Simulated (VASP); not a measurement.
# Ge (P6_3/mmc) in VASP: a series of runs, part 2 of 2

VASP 6.6.1. The steps go on from the part before.

## (3) Relaxation of cell and atoms, PBE+D3(BJ)

This run uses another cell than the first one, of 20.47 Å³/atom.

The input, INCAR:

```
SYSTEM = Ge
ALGO = Normal
EDIFF = 1E-7
EDIFFG = -0.01
ENCUT = 500
GGA = PE
GGA_COMPAT = .False.
IBRION = 2
ISIF = 3
ISMEAR = 0
IVDW = 12
LASPH = .True.
LCHARG = .False.
LREAL = .False.
LWAVE = .False.
NELM = 120
NELMIN = 4
NSW = 80
PREC = Accurate
SIGMA = 0.1
```

The input, KPOINTS:

```
k-points
0
Gamma
  18 18 4
  0 0 0
```

The input, POSCAR:

```
Ge
1.0
    3.0705224973      0.0000000000      0.0000000000
   -1.5352612486      2.6591504856      0.0000000000
    0.0000000000      0.0000000000     10.0276099200
Ge
4
Direct
    0.0000000000      0.0000000000      0.0000000000
    0.3333333333      0.6666666667      0.2500000000
    0.0000000000      0.0000000000      0.5000000000
    0.6666666667      0.3333333333      0.7500000000
```

Potentials or basis: VASP PAW PBE potentials, release 64 (Ge_d).

The run is started by

```bash
cat potpaw_PBE.64/Ge_d/POTCAR > POTCAR
mpirun -np 1 vasp_std > vasp.out
```

OUTCAR:

```text
SYSTEM = Ge
   EDIFF = 1E-7
   EDIFFG = -0.01
   ENCUT = 500
   GGA = PE
   IBRION = 2
   ISIF = 3
   ISMEAR = 0
   IVDW = 12
   LASPH = .True.
   LREAL = .False.
   NELM = 120
   NELMIN = 4
   NSW = 80
   PREC = Accurate
 IVDW          = 12

 ion  position               nearest neighbor table
   1  0.000  0.000  0.000-
   2  0.333  0.667  0.250-
   3  0.000  0.000  0.500-
   4  0.667  0.333  0.750-

  LATTYP: Found a hexagonal cell.
 ALAT       =     3.0705224973
 C/A-ratio  =     3.2657666338

  Lattice vectors:

 A1 = (   3.0705224973,   0.0000000000,   0.0000000000)
 A2 = (  -1.5352612486,   2.6591504856,   0.0000000000)
 A3 = (   0.0000000000,   0.0000000000,  10.0276099200)

Analysis of symmetry for initial positions (statically):
=====================================================================
 Subroutine PRICEL returns:
 Original cell was already a primitive cell.

 Routine SETGRP: Setting up the symmetry group for a
 hexagonal supercell.

 Subroutine GETGRP returns: Found 24 space group operations
 (whereof 12 operations were pure point group operations)
 out of a pool of 24 trial point group operations.

The static configuration has the point symmetry D_3d.
 The point group associated with its full space group is D_6h.

Analysis of symmetry for dynamics (positions and initial velocities):
=====================================================================
 Subroutine PRICEL returns:
 Original cell was already a primitive cell.

 Routine SETGRP: Setting up the symmetry group for a
 hexagonal supercell.

 Subroutine GETGRP returns: Found 24 space group operations
 (whereof 12 operations were pure point group operations)
 out of a pool of 24 trial point group operations.

The dynamic configuration has the point symmetry D_3d.
[... 114 lines left out ...]
   PSTRESS=    0.0 pullay stress
   NELECT =      56.0000    total number of electrons
   NUPDOWN=      -1.0000    fix difference up-down
   EMIN   =  10.00;   EMAX   =-10.00  energy-range for DOS
   EFERMI =   0.00;   METHOD = LEGACY
   ISMEAR =     0;   SIGMA  =   0.10  broadening in eV -4-tet -1-fermi 0-gaus
   EFERMI_NEDOS =   21; number of points for ismear=-14 and -15
   IALGO  =     38    algorithm
   IMIX   =      4    mixing-type and parameters
     AMIX     =   0.40;   BMIX     =  1.00
     AMIX_MAG =   1.60;   BMIX_MAG =  1.00
  volume/ion in A,a.u.               =      20.47       138.13
  Fermi-wavevector in a.u.,A,eV,Ry     =   1.442403  2.725747 28.307282  2.080527
  Thomas-Fermi vector in A             =   2.560927
   LORBIT       =      0    0 simple, 1 ext, 2 COOP (PROOUT), +10 PAW based schemes
   GGA     = PE    functional components
   LHFCALC =     F    Hartree Fock is set to
   AEXX    =    0.0000 exact exchange contribution
   IVDW    =    12    specifies the selected vdW correction
   LEPSILON=     F    determine dielectric tensor
   LRPA    =     F    only Hartree local field effects (RPA)
 conjugate gradient relaxation of ions
 non-spin polarized calculation
 Gauss-broadening in eV      SIGMA  =   0.10
  energy-cutoff  :      500.00
  volume of cell :       81.88
 maximum number of plane-waves:      2113
 NGX is ok and might be reduce to    24
   NGX = 11   NGY = 11   NGZ = 37

--------------------------------------- Ionic step        1  -------------------------------------------

 number of electron      55.9999932 magnetization

 Free energy of the ion-electron system (eV)
  ---------------------------------------------------
  ext. energy  EPLUGINS =         0.00000000
  ---------------------------------------------------
  free energy    TOTEN  =       -16.71847017 eV

  energy without entropy =      -16.70908246  energy(sigma->0) =      -16.71377631

------------------------ aborting loop because EDIFF is reached ----------------------------------------

 Edisp (eV)   -1.33413

 E8    (eV) :    -0.5888
[... 111 lines left out ...]
  FREE ENERGIE OF THE ION-ELECTRON SYSTEM (eV)
  ---------------------------------------------------
  free  energy   TOTEN  =       -18.1758654363 eV

  energy  without entropy=      -18.1655444630  energy(sigma->0) =      -18.17070495

[... ionic steps 4 to 14 ...]

--------------------------------------- Ionic step       15  -------------------------------------------

 number of electron      55.9999945 magnetization

------------------------ aborting loop because EDIFF is reached ----------------------------------------
[... 79 lines left out ...]
--------------------------------------- Ionic step       17  -------------------------------------------

 number of electron      55.9999945 magnetization

 Free energy of the ion-electron system (eV)
  ---------------------------------------------------
  ext. energy  EPLUGINS =         0.00000000
  ---------------------------------------------------
  free energy    TOTEN  =       -16.64436857 eV

  energy without entropy =      -16.63384056  energy(sigma->0) =      -16.63910457

 E-fermi :   5.5974     XC(G=0): -10.7117

 val. band max:        5.5943727978   @ k =   0.3333   0.1667   0.2500
 cond. band min:       5.6103305025   @ k =   0.3333   0.2778   0.0000
 fundamental gap:      0.0159577047
 Fermi energy:         5.5974429549

 k-point     1 :       0.0000    0.0000    0.0000
  band No.  band energies     occupation
      1     -19.1438      2.00000
      2     -19.1426      2.00000
      3     -19.1426      2.00000
      4     -19.1420      2.00000
      5     -19.1420      2.00000
      6     -19.1413      2.00000
[... 853 lines left out ...]
     32       7.5040      0.00000
     33       8.1144      0.00000

 [... further k-points ...]

------------------------ aborting loop because EDIFF is reached ----------------------------------------

 Edisp (eV)   -1.53183

 E8    (eV) :    -0.6763
[... 27 lines left out ...]
  FREE ENERGIE OF THE ION-ELECTRON SYSTEM (eV)
  ---------------------------------------------------
  free  energy   TOTEN  =       -18.1762012771 eV

  energy  without entropy=      -18.1656732688  energy(sigma->0) =      -18.17093727

 reached required accuracy - stopping structural energy minimisation
```

CONTCAR:

```text
Ge
   1.00000000000000
     3.0981274124553972    0.0000000000005199   -0.0000000000000000
    -1.5490637061767989    2.6830570433948857   -0.0000000000000000
    -0.0000000000000000    0.0000000000000000   10.2340710241822261
  Ge
     4
Direct
     0.0000000000000000    0.0000000000000000    0.0000000000000000
     0.3333333332999970    0.6666666667000030    0.2500000000000000
     0.0000000000000000    0.0000000000000000    0.5000000000000000
     0.6666666667000030    0.3333333332999970    0.7500000000000000

  0.00000000E+00  0.00000000E+00  0.00000000E+00
  0.00000000E+00  0.00000000E+00  0.00000000E+00
  0.00000000E+00  0.00000000E+00  0.00000000E+00
  0.00000000E+00  0.00000000E+00  0.00000000E+00
```

It took 29 min on 1 thread of Intel Xeon Platinum 8488C (Sapphire Rapids), shared host; peak memory 0.36 GiB.

Results:

```
Free energy                           : -18.1762 eV
Relaxed volume                        : 21.27 Å³/atom
Relaxed cell                          : a = 3.098 Å, b = 3.098 Å, c = 10.234 Å, α = 90.00°, β = 90.00°, γ = 120.00°
Space group after relaxing (to 0.1 Å) : P6_3/mmc (No. 194)
Energy gained by relaxing             : 30.9 meV/atom
Ionic steps                           : 17
Pressure after relaxing               : 0.0 GPa
Band gap on the k mesh                : zero (bands 28 and 29 overlap by 8.81 eV)
Dispersion energy per atom            : -0.383 eV
```

Step by step:
```csv
step,energy change (eV),largest force (eV/Å),pressure (GPa),volume (Å³)
1,0.0000,0.0000,2.22,81.88
2,-0.1226,0.0000,-1.32,85.28
3,-0.1233,0.0000,-0.49,85.14
4,-0.1185,0.0000,3.28,84.59
5,-0.1234,0.0000,-0.07,85.08
6,-0.1233,0.0000,0.36,85.01
7,-0.1234,0.0000,-0.16,85.09
8,-0.1234,0.0000,-0.19,85.10
9,-0.1235,0.0000,0.04,85.06
10,-0.1235,0.0000,0.21,85.03
11,-0.1235,0.0000,0.14,85.05
12,-0.1235,0.0000,0.13,85.05
13,-0.1236,0.0000,0.13,85.05
14,-0.1236,0.0000,0.13,85.05
15,-0.1236,0.0000,0.14,85.05
16,-0.1236,0.0000,-0.28,85.12
17,-0.1236,0.0000,-0.04,85.07
```

Final structure:
```yaml
crystal:
  lattice:
    - [3.09813, 0.00000, 0.00000]
    - [-1.54906, 2.68306, 0.00000]
    - [0.00000, 0.00000, 10.23407]
  atoms:
    - { symbol: Ge, position: [0.00000, 0.00000, 0.00000] }
    - { symbol: Ge, position: [0.33333, 0.66667, 0.25000] }
    - { symbol: Ge, position: [0.00000, 0.00000, 0.50000] }
    - { symbol: Ge, position: [0.66667, 0.33333, 0.75000] }
```
